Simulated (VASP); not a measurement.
Write the native input for VASP 6.6.1 that does the following.

| Property | Result |
| --- | --- |
| Task | single point |
| Functional | PBE |
| Potentials or basis | VASP PAW PBE potentials, release 64 (Co, Si, Ni) |
| Cutoff | 520 eV |
| k mesh | 4 × 4 × 4 |
| Occupations | gaussian, width 0.2 eV |
| Spin | no spin polarisation |
| Dipole correction | no |
| Further INCAR settings | ALGO = Normal; EDIFF = 1e-06; NBANDS = 46 |

The structure of Co3Si8Ni lies in POSCAR:

```
Co3Si8Ni
1.0
    5.3691524261      0.0003469555      0.0001561682
    0.0001669891      5.3782513295     -0.0003386295
    0.0001655472     -0.0005357955      5.3663264393
Co Si Ni
3 8 1
Direct
    0.5000091403     -0.0000031977      0.5000018185
    0.4999907555      0.5000038749      0.0000049998
    0.0000152875      0.4999912465      0.4999949165
    0.7480766634      0.2519967441      0.7480039607
    0.2520232982      0.2519755954      0.2519422591
    0.7480847672      0.7479638693      0.2519357448
    0.2520009492      0.7480067885      0.7480220466
    0.2519154324      0.7480290488      0.2519889890
    0.7479854877      0.7480098706      0.7480698509
    0.2519175197      0.2520197326      0.7480583125
    0.7479896911      0.2520001396      0.2519852136
   -0.0000089923      0.0000062873     -0.0000081121
```

One way to write it, as run:

INCAR

```
ALGO = Normal ; EDIFF = 1E-6
ENCUT = 520 ; GGA = PE
ISIF = 2 ; ISMEAR = 0
LASPH = T ; LCHARG = F
LREAL = F ; LWAVE = F
NBANDS = 46 ; NELM = 60
PREC = Accurate ; SIGMA = 0.2
```

KPOINTS

```
k-points
0
Gamma
  4 4 4
```

Potentials or basis: VASP PAW PBE potentials, release 64 (Co, Si, Ni).

Command:

```console
$ cat potpaw_PBE.64/Co/POTCAR potpaw_PBE.64/Si/POTCAR potpaw_PBE.64/Ni/POTCAR > POTCAR
$ mpirun -np 1 vasp_std > vasp.out
```

It gave:

```yaml
Pressure: -0.2 GPa
Largest_force: 0.009 eV/Å
Band_gap_on_the_k_mesh: zero (an odd number of electrons rules out a gap without spin polarisation)
```

Caveat: the run has no spin polarisation.

Wall time 9.6 min on 1 thread of AMD EPYC 7R13, with other jobs on the host, peak memory 0.36 GiB.
